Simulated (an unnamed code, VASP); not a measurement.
**Two plane-wave programs on Ba3Cd**

File INCAR:

```
PREC = Accurate
ENCUT = 600
EDIFF = 1E-6
ISMEAR = 0
SIGMA = 0.1
LREAL = False
LASPH = True
NELM = 80
ALGO = Fast
ISIF = 3
LWAVE = False
LCHARG = False
GGA = PE
IBRION = 2
NSW = 90
EDIFFG = -0.04
```

File KPOINTS:

```
Automatic mesh
0
Gamma
  4 4 4
```

POSCAR

```
Ba3Cd
1.0
    5.1139096113      0.0000000000      0.0000000000
    0.0000000000      5.1139096113      0.0000000000
    0.0000000000      0.0000000000      5.1139096113
Ba Cd
3 1
Direct
    0.0000000000      0.5000000000      0.5000000000
    0.5000000000      0.0000000000      0.5000000000
    0.5000000000      0.5000000000      0.0000000000
    0.0000000000      0.0000000000      0.0000000000
```

Input for the unnamed code:

```yaml
crystal:
  lattice:
    - [5.1139096113, 0.0, 0.0]
    - [0.0, 5.1139096113, 0.0]
    - [0.0, 0.0, 5.1139096113]
  atoms:
    - { symbol: Ba, position: [0.0, 0.5, 0.5] }
    - { symbol: Ba, position: [0.5, 0.0, 0.5] }
    - { symbol: Ba, position: [0.5, 0.5, 0.0] }
    - { symbol: Cd, position: [0.0, 0.0, 0.0] }
basis:
  ecutwfc: 420
kpoints:
  mp_grid: { grid: [4, 4, 4] }
hamiltonian:
  xc: pbe
scf:
  occupations: { method: gaussian, width: 0.1 }
  lower_state_search: "off"
output:
  forces: true
  stress: true
  eigenvalues: true
relax:
  adjacent_minimum: "off"
  f_tol: 0.04
  max_steps: 70
  cell: { stress_tol: 0.4 }
```

Alike in both runs: task relaxation of cell and atoms; functional PBE; k mesh 4 × 4 × 4; occupations gaussian, width 0.1 eV; no spin polarisation.

|  | VASP | unnamed code |
| --- | --- | --- |
| version | VASP 6.6.1 | unnamed code |
| potentials or method | VASP PAW PBE potentials, release 64 (Ba_sv, Cd), cutoff 600 eV | scalar-relativistic, plane waves, PAW |
| valence electrons in the cell | 42 | 50 |

VASP gave:

```
gap on the k mesh at the Fermi level, each at its own relaxed structure (eV) : none
relaxed volume (Å³/atom)                                                     : 48.32
relaxed length of the cell vector where the two differ most in proportion (Å)              : 5.782
```

What did the unnamed code give for the same quantities?

gap on the k mesh at the Fermi level, each at its own relaxed structure (eV): none; relaxed volume (Å³/atom): 46.88; relaxed length of the cell vector where the two differ most in proportion (Å): 5.724.

A gap of «none» marks a metal or a gap that the smearing closes. VASP's potentials hold 42 valence electrons a cell and the unnamed code's 50, so a difference there can come from the potentials and not from the codes.

Spin-orbit coupling is off throughout. Noted on VASP's run: the volume moved by over 15 %.

Time and hardware:

- unnamed code: 19 s of wall time on 1 thread of an Arm Neoverse V1, started by `dft run input.yaml --threads 1 --pin off --max-ram 2560MiB --backend cpu --events-out ev --progress --plain --runs-dir out`.

Each time is that of a single run on a shared host, so it is rough. The unnamed code's time covers its whole relaxation, of 5 steps. The unnamed code was a development build. These times show the scale of the cost.
